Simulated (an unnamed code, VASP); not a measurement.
As: VASP beside the unnamed code

```
CELL_PARAMETERS angstrom
-2.88956 2.53260 1.32852
2.53260 -2.88956 1.32852
2.84283 2.84283 -1.98230
ATOMIC_POSITIONS crystal
As 0.02084 0.97916 0.00000
As 0.72916 0.27084 0.50000
```

Alike in both runs: task single point; functional LDA; k mesh 16 × 16 × 10; occupations fermi-dirac, width 0.1 eV; no spin polarisation.

```csv
,VASP,unnamed code
version,VASP 6.6.1,unnamed code
potentials or method,"VASP PAW LDA potentials, release 64 (As), cutoff 520 eV","plane waves (420 eV) with PAW, scalar-relativistic"
valence electrons in the cell,10,30
```

|  | VASP | unnamed code | unnamed code less VASP |
| --- | --- | --- | --- |
| pressure (GPa) | 9.1 | 8.4 | -0.70 |
| traceless stress, the component that is largest in VASP (GPa) | 0.95 | 0.87 | -0.081 |

LDA's correlation is that of Perdew and Zunger in VASP and of Perdew and Wang (1992) in the unnamed code. VASP's potentials hold 10 valence electrons a cell and the unnamed code's 30, so a difference there can come from the potentials and not from the codes.

Cost of the runs:

|  | VASP | unnamed code |
| --- | --- | --- |
| wall time | not given | 20 s |
| run on | 1 core | 2 threads |
| processor | Intel Xeon 6975P-C (Granite Rapids) | Arm Neoverse V1 |
| launch command | `mpirun -np 1 vasp_std > vasp.out` | not recorded |

Each run was timed once on a shared host, so it is rough. A run may also have computed things that aren't shown. The unnamed code was a development build.
